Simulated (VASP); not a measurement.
Crystal: Hf.

```
CELL_PARAMETERS angstrom
0.00000 2.22000 2.22000
2.22000 0.00000 2.22000
2.22000 2.22000 0.00000
ATOMIC_POSITIONS crystal
Hf 0.00000 0.00000 0.00000
```

This isn't the form of Hf at room conditions, which is hcp.

- Program: VASP 6.6.1
- Task: relaxation of cell and atoms
- Functional: PBE
- Potentials or basis: VASP PAW PBE potentials, release 64 (Hf_pv)
- Cutoff: 600 eV
- k mesh: 14 × 14 × 14
- Occupations: gaussian, width 0.1 eV
- Spin: no spin polarisation

At the start: pressure 2.8 GPa; volume 21.88 Å³/atom.

Problem. Where does the relaxation end?

Solution. Over 3 steps the energy falls by 5.1 meV/atom and the volume is 22.47 Å³/atom (+2.7 %); space group Fm-3m (No. 225, to 0.1 Å) before and after.

The path:
```
step  energy change (eV)  largest force (eV/Å)  pressure (GPa)  volume (Å³)
   1              0.0000                0.0000            2.82        21.88
   2              0.0008                0.0000           -2.81        23.13
   3             -0.0051                0.0000           -0.01        22.47
```

Final structure:
```
Hf
1.0
     0.00000    2.23983    2.23983
     2.23983    0.00000    2.23983
     2.23983    2.23983    0.00000
Hf
1
Direct
  0.00000 0.00000 0.00000
```

The PBE cell relaxation behind this needed 29 s of wall time on one MPI rank of AMD EPYC 9R45 (Zen 5). Command: `mpirun -np 1 vasp_std > vasp.out`. The host was shared, so the time is rough.
